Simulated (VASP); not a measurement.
# PdPt in VASP: further runs

PdPt is run at these levels: LDA; tasks: single point.

Everything below comes from runs of VASP 6.6.1. Logs are shortened: lines on timing, memory, paths and dates and some standing lists are left out, and cuts for length are marked.

## (1) The cell of the first run

The cell holds layers a few Å apart, 6 atoms: a = 4.832 Å, b = 4.832 Å, c = 14.747 Å, α = 34.73°, β = 34.73°, γ = 33.27°.

## (2) Single point, LDA

Input file INCAR:

```
SYSTEM = PdPt
  PREC = Accurate
  ENCUT = 520
  EDIFF = 1E-6
  ISMEAR = -1
  SIGMA = 0.1
  LREAL = .False.
  LASPH = .True.
  NELM = 60
  ALGO = Normal
  ISIF = 2
  LWAVE = .False.
  LCHARG = .False.
  NBANDS = 39
```

Input file KPOINTS:

```
regular mesh
0
Gamma
  7 7 3
  0 0 0
```

Input file POSCAR:

```
PdPt
1.0
    1.3834010000      0.7987070000      4.5603670000
   -1.3834010000      0.7987070000      4.5603670000
    0.0000000000     -5.2847454419     13.7673585198
Pd Pt
3 3
Direct
    0.0000000000      0.0000000000      0.0000000000
    0.0300344709      0.0300344709      0.3113473492
    0.0600689418      0.0600689418      0.6226946983
    0.5150172355      0.5150172355      0.1556736746
    0.5450517064      0.5450517064      0.4670210237
    0.5750861773      0.5750861773      0.7783683729
```

Potentials or basis: VASP PAW LDA potentials, release 64 (Pd, Pt).

Started as:

```bash
$ cat potpaw_LDA.64/Pd/POTCAR potpaw_LDA.64/Pt/POTCAR > POTCAR
$ mpirun -np 1 vasp_std > vasp.out
```

OUTCAR:

```text
SYSTEM = PdPt
   PREC = Accurate
   ENCUT = 520
   EDIFF = 1E-6
   ISMEAR = -1
   LREAL = .False.
   LASPH = .True.
   NELM = 60
   ISIF = 2

 ion  position               nearest neighbor table
   1  0.000  0.000  0.000-   2 2.77   2 2.77   4 2.78   4 2.78   4 2.78   6 3.03   6 3.03   6 3.03
                             3 3.20   3 3.20
   2  0.030  0.030  0.311-   3 2.77   3 2.77   1 2.77   1 2.77   5 2.78   5 2.78   4 2.78   4 2.78
                             5 2.78   4 2.78
   3  0.060  0.060  0.623-   2 2.77   2 2.77   5 2.78   5 2.78   6 2.78   6 2.78   6 2.78   5 2.78
                             1 3.20   1 3.20
   4  0.515  0.515  0.156-   5 2.77   5 2.77   2 2.78   2 2.78   1 2.78   1 2.78   1 2.78   2 2.78
                             6 3.20   6 3.20
   5  0.545  0.545  0.467-   4 2.77   4 2.77   6 2.77   6 2.77   2 2.78   2 2.78   3 2.78   3 2.78
                             2 2.78   3 2.78
   6  0.575  0.575  0.778-   5 2.77   5 2.77   3 2.78   3 2.78   3 2.78   1 3.03   1 3.03   1 3.03
                             4 3.20   4 3.20

  LATTYP: Found a base centered monoclinic cell.
 ALAT       =     9.2595637147
 B/A-ratio  =     0.2988047909
 C/A-ratio  =     0.8967948520
 COS(beta)  =    -0.4082020814

  Lattice vectors:

 A1 = (  -1.3834010000,  -0.7987070000,  -4.5603670000)
 A2 = (   1.3834010000,  -0.7987070000,  -4.5603670000)
 A3 = (   0.0000000000,  -6.8821594419,   4.6466245198)

Analysis of symmetry for initial positions (statically):
=====================================================================
 Subroutine PRICEL returns:
 Original cell was already a primitive cell.

 Routine SETGRP: Setting up the symmetry group for a
 base centered monoclinic supercell.

 Subroutine GETGRP returns: Found  2 space group operations
 (whereof  2 operations were pure point group operations)
 out of a pool of  4 trial point group operations.

The static configuration has the point symmetry C_1h.

Analysis of symmetry for dynamics (positions and initial velocities):
=====================================================================
 Subroutine PRICEL returns:
 Original cell was already a primitive cell.

 Routine SETGRP: Setting up the symmetry group for a
 base centered monoclinic supercell.

 Subroutine GETGRP returns: Found  2 space group operations
 (whereof  2 operations were pure point group operations)
 out of a pool of  4 trial point group operations.

The dynamic configuration has the point symmetry C_1h.

 Subroutine INISYM returns: Found  2 space group operations
 (whereof  2 operations are pure point group operations),
 and found     1 'primitive' translations

----------------------------------------------------------------------------------------

                                     Primitive cell

  volume of cell :      97.1050

  direct lattice vectors                    reciprocal lattice vectors
     1.383401000  0.798707000  4.560367000     0.361428104  0.196135975  0.075288858
    -1.383401000  0.798707000  4.560367000    -0.361428104  0.196135975  0.075288858
     0.000000000 -5.284745442 13.767358520     0.000000000 -0.129938075  0.022757478

  length of vectors
     4.832047017  4.832047017 14.746819827     0.418052637  0.418052637  0.131915905

  position of ions in fractional coordinates (direct lattice)
     0.000000000  0.000000000  0.000000000
     0.030034471  0.030034471  0.311347349
     0.060068942  0.060068942  0.622694698
     0.515017235  0.515017235  0.155673675
     0.545051706  0.545051706  0.467021024
     0.575086177  0.575086177  0.778368373

  ion indices of the primitive-cell ions
   primitive index   ion index
                 1           1
                 2           2
                 3           3
                 4           4
                 5           5
                 6           6

----------------------------------------------------------------------------------------

 KPOINTS: regular mesh

Automatic generation of k-mesh.
 Grid dimensions read from file:
 generate k-points for:    7    7    3

 Generating k-lattice:

  Cartesian coordinates                     Fractional coordinates (reciprocal lattice)
     0.051632586  0.028019425  0.010755551     0.142857143  0.000000000  0.000000000
    -0.051632586  0.028019425  0.010755551     0.000000000  0.142857143  0.000000000
     0.000000000 -0.043312692  0.007585826     0.000000000  0.000000000  0.333333333

  Length of vectors
     0.059721805  0.059721805  0.043971968

  Shift w.r.t. Gamma in fractional coordinates (k-lattice)
     0.000000000  0.000000000  0.000000000

 Subroutine IBZKPT returns following result:
 ===========================================

 Found     44 irreducible k-points:

 Following reciprocal coordinates:
            Coordinates               Weight
  0.000000  0.000000  0.000000      1.000000
  0.142857  0.000000  0.000000      4.000000
  0.285714  0.000000  0.000000      4.000000
  0.428571  0.000000  0.000000      4.000000
  0.142857  0.142857  0.000000      2.000000
  0.285714  0.142857  0.000000      4.000000
[... 16 lines left out ...]
 -0.142857  0.000000  0.333333      4.000000
  0.142857  0.142857  0.333333      2.000000
 [... further k-points ...]
   k-points           NKPTS =     44   k-points in BZ     NKDIM =     44   number of bands    NBANDS=     39
   number of dos      NEDOS =    301   number of ions     NIONS =      6
   total plane-waves  NPLWV = 145152
   dimension x,y,z NGX =    36 NGY =   36 NGZ =  112
   dimension x,y,z NGXF=    72 NGYF=   72 NGZF=  224
   ions per type =               3   3
   NGX,Y,Z   is equivalent  to a cutoff of  12.39, 12.39, 12.63 a.u.
   NGXF,Y,Z  is equivalent  to a cutoff of  24.77, 24.77, 25.25 a.u.
 SYSTEM =  PdPt
   PREC   = accura    normal or accurate (medium, high low for compatibility)
   ISTART =      0    job   : 0-new  1-cont  2-samecut
   ICHARG =      2    charge: 1-file 2-atom 10-const
   ISPIN  =      1    spin polarized calculation?
   LNONCOLLINEAR =      F non collinear calculations
   LSORBIT =      F    spin-orbit coupling
   LASPH  =      T    aspherical Exc in radial PAW
   ENCUT  =  520.0 eV  38.22 Ry    6.18 a.u.   8.98  8.98 27.42*2*pi/ulx,y,z
   NELM   =     60;   NELMIN=  2; NELMDL= -5     # of ELM steps
   EDIFF  = 0.1E-05   stopping-criterion for ELM
   LREAL  =      F    real-space projection
   EDIFFG = 0.1E-04   stopping-criterion for IOM
   NSW    =      0    number of steps for IOM
   IBRION =     -1    ionic relax: 0-MD 1-quasi-New 2-CG
   NFREE  =      0    steps in history (QN), initial steepest desc. (CG)
   ISIF   =      2    stress and relaxation
   ISYM   =      2    0-nonsym 1-usesym 2-fastsym
   POTIM  = 0.5000    time-step for ionic-motion
   TEBEG  =    0.0;   TEEND  =   0.0 temperature during run
   PSTRESS=    0.0 pullay stress
   NELECT =      60.0000    total number of electrons
   NUPDOWN=      -1.0000    fix difference up-down
   EMIN   =  10.00;   EMAX   =-10.00  energy-range for DOS
   EFERMI =   0.00;   METHOD = LEGACY
   ISMEAR =    -1;   SIGMA  =   0.10  broadening in eV -4-tet -1-fermi 0-gaus
   EFERMI_NEDOS =   21; number of points for ismear=-14 and -15
   IALGO  =     38    algorithm
   IMIX   =      4    mixing-type and parameters
     AMIX     =   0.40;   BMIX     =  1.00
     AMIX_MAG =   1.60;   BMIX_MAG =  1.00
  volume/ion in A,a.u.               =      16.18       109.22
  Fermi-wavevector in a.u.,A,eV,Ry     =   1.394370  2.634978 26.453376  1.944268
  Thomas-Fermi vector in A             =   2.517926
   LORBIT       =      0    0 simple, 1 ext, 2 COOP (PROOUT), +10 PAW based schemes
   GGA     = CA    functional components
   LHFCALC =     F    Hartree Fock is set to
   AEXX    =    0.0000 exact exchange contribution
   IVDW    =     0    specifies the selected vdW correction
   LEPSILON=     F    determine dielectric tensor
   LRPA    =     F    only Hartree local field effects (RPA)
 non-spin polarized calculation
  energy-cutoff  :      520.00
  volume of cell :       97.10
 maximum number of plane-waves:      2637
   NGX = 17   NGY = 17   NGZ = 55

 number of electron      60.0000000 magnetization

 Free energy of the ion-electron system (eV)
  ---------------------------------------------------
  ext. energy  EPLUGINS =         0.00000000
  ---------------------------------------------------
  free energy    TOTEN  =       -41.26622169 eV

  energy without entropy =      -40.89558848  energy(sigma->0) =      -41.08090508

 E-fermi :   8.9836     XC(G=0): -13.0995

 val. band max:        8.9820243303   @ k =  -0.4286  -0.4286   0.3333
 cond. band min:       8.9848009588   @ k =   0.4286   0.1429   0.3333
 fundamental gap:      0.0027766285
 Fermi energy:         8.9836195385

 k-point     1 :       0.0000    0.0000    0.0000
  band No.  band energies     occupation
      1       0.5754      2.00000
      2       2.9080      2.00000
      3       3.1473      2.00000
      4       3.3328      2.00000
      5       4.3551      2.00000
      6       4.4006      2.00000
[... 31 lines left out ...]
     38      16.1462      0.00000
     39      16.9245      0.00000

 k-point     2 :       0.1429    0.0000    0.0000
  band No.  band energies     occupation
      1       1.2429      2.00000
      2       3.0385      2.00000
      3       3.7357      2.00000
      4       3.7850      2.00000
      5       4.4954      2.00000
      6       4.6167      2.00000
[... 31 lines left out ...]
     38      16.4049      0.00000
     39      17.5673      0.00000

 k-point     3 :       0.2857    0.0000    0.0000
  band No.  band energies     occupation
      1       2.6570      2.00000
      2       3.1773      2.00000
      3       3.9986      2.00000
      4       4.1672      2.00000
      5       4.3715      2.00000
      6       4.6155      2.00000
[... 31 lines left out ...]
     38      17.1888      0.00000
     39      17.9517      0.00000

 k-point     4 :       0.4286    0.0000    0.0000
  band No.  band energies     occupation
      1       3.0773      2.00000
      2       3.4642      2.00000
      3       3.5189      2.00000
      4       3.9202      2.00000
      5       4.1268      2.00000
      6       4.2423      2.00000
[... 31 lines left out ...]
     38      15.5214      0.00000
     39      16.3139      0.00000
[... 754 lines left out ...]
     38      17.1656      0.00000
     39      17.3800      0.00000

 k-point    23 :      -0.1429    0.0000    0.3333
  band No.  band energies     occupation
      1       1.5505      2.00000
      2       2.3826      2.00000
      3       3.8035      2.00000
      4       3.9209      2.00000
      5       4.4957      2.00000
      6       4.5577      2.00000
[... 31 lines left out ...]
     38      16.2295      0.00000
     39      16.2972      0.00000

 k-point    24 :       0.1429    0.1429    0.3333
  band No.  band energies     occupation
      1       0.7394      2.00000
      2       2.8644      2.00000
      3       3.1024      2.00000
      4       3.3842      2.00000
      5       4.0785      2.00000
      6       4.2214      2.00000
[... 31 lines left out ...]
     38      16.2552      0.00000
     39      16.9983      0.00000

 [... further k-points ...]

------------------------ aborting loop because EDIFF is reached ----------------------------------------

  FORCE on cell =-STRESS in cart. coord.  units (eV):
  Direction    XX          YY          ZZ          XY          YZ          ZX
  --------------------------------------------------------------------------------------
  -------------------------------------------------------------------------------------
  Total      -10.1916421    -11.3924027    -10.4863148      0.0000000      0.0955034      0.0000000
  in kB     -168.1563596   -187.9682350   -173.0182940      0.0000000      1.5757530      0.0000000
  external PRESSURE =    -176.3809629 kB  Pullay stress =       0.0000000 kB

 VOLUME and BASIS-vectors are now :
 -----------------------------------------------------------------------------
  energy-cutoff  :      520.00
  volume of cell :       97.10
      direct lattice vectors                 reciprocal lattice vectors
     1.383401000  0.798707000  4.560367000     0.361428104  0.196135975  0.075288858
    -1.383401000  0.798707000  4.560367000    -0.361428104  0.196135975  0.075288858
     0.000000000 -5.284745442 13.767358520     0.000000000 -0.129938075  0.022757478

 POSITION                                       TOTAL-FORCE (eV/Angst)
 -----------------------------------------------------------------------------------
      0.00000      0.00000      0.00000         0.000000      0.931294     -0.236314
      0.00000     -1.59741      4.56037         0.000000      0.143634     -0.057457
      0.00000     -3.19483      9.12073         0.000000     -0.720200      0.032407
      0.00000     -0.00000      6.84055         0.000000      0.640214     -0.011206
      0.00000     -1.59741     11.40092         0.000000     -0.159792      0.034686
      0.00000     -3.19483     15.96128         0.000000     -0.835150      0.237884
 -----------------------------------------------------------------------------------
    total drift:                                0.000000     -0.000089      0.000107

  FREE ENERGIE OF THE ION-ELECTRON SYSTEM (eV)
  ---------------------------------------------------
  free  energy   TOTEN  =       -41.2662216883 eV

  energy  without entropy=      -40.8955884794  energy(sigma->0) =      -41.08090508
```

Wall time 2.6 min (1 thread of Intel Xeon 6975P-C (Granite Rapids), shared host); peak memory 0.37 GiB.

Results:

```yaml
Free_energy: -41.2662 eV
Largest_force: 0.961 eV/Å
Band_gap_on_the_k_mesh: zero (bands 30 and 31 overlap by 0.65 eV)
```

Forces in eV/Å, atoms in the order of the input:
```
Pd   0.000  0.931 -0.236
Pd   0.000  0.144 -0.057
Pd   0.000 -0.720  0.032
Pt   0.000  0.640 -0.011
Pt   0.000 -0.160  0.035
Pt   0.000 -0.835  0.238
```

Caveat: spin-orbit coupling is left out, which moves the levels of the heavy elements.

[end of part 1 of 2]
